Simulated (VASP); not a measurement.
The system is MoS2.

```
CELL_PARAMETERS angstrom
3.14139 0.00000 0.00000
-1.57069 2.72052 0.00000
0.00000 0.00000 13.08849
ATOMIC_POSITIONS crystal
Mo 0.66667 0.33333 0.25000
Mo 0.33333 0.66667 0.75000
S 0.66667 0.33333 0.62851
S 0.33333 0.66667 0.37149
S 0.66667 0.33333 0.87149
S 0.33333 0.66667 0.12851
```

This cell differs from its parent crystal: strain along c alone, the other axes held: +4.0 %.

| Item | Value |
| --- | --- |
| Program | VASP 6.6.1 |
| Task | relaxation of the atoms |
| Functional | PBEsol |
| Potentials or basis | VASP PAW PBE potentials, release 64 (Mo_sv, S) |
| Cutoff | 520 eV |
| k mesh | 12 × 12 × 2 |
| Occupations | gaussian, width 0.02 eV |
| Spin | no spin polarisation |

At the start: pressure -3.1 GPa; volume 18.64 Å³/atom.

Question: Where does the relaxation end?

Answer: Over 3 steps the energy falls by 5.7 meV/atom at a fixed cell; space group P6_3/mmc (No. 194, to 0.1 Å) before and after.

Step by step:
| step | energy change (eV) | largest force (eV/Å) | pressure (GPa) |
| --- | --- | --- | --- |
| 1 | 0.0000 | 0.5609 | -3.09 |
| 2 | -0.0341 | 0.0619 | -0.56 |
| 3 | -0.0345 | 0.0002 | -0.25 |

Final structure:
```xyz
6
Lattice="3.1414 0.0000 0.0000 -1.5707 2.7205 0.0000 0.0000 0.0000 13.0885" Properties=species:S:1:pos:R:3 pbc="T T T"
Mo    1.5707    0.9068    3.2721
Mo    0.0000    1.8137    9.8164
S     1.5707    0.9068    8.2566
S     0.0000    1.8137    4.8319
S     1.5707    0.9068   11.3762
S     0.0000    1.8137    1.7123
```

Caveat: the cell differs from its parent crystal (strain along c alone, the other axes held: +4.0 %); the PAW data sets were made with another functional, which shifts forces and pressure a little; this functional lacks dispersion, which binds layers or chains, so the pressure and a relaxed spacing across them are unreliable.

Time and hardware: the PBEsol relaxation behind this (6 atoms in its input) took 3.6 min (wall time) on one MPI rank of virtual AMD Turin. The command was `mpirun -np 1 vasp_std > vasp.out`. The host was shared, so the time is rough.
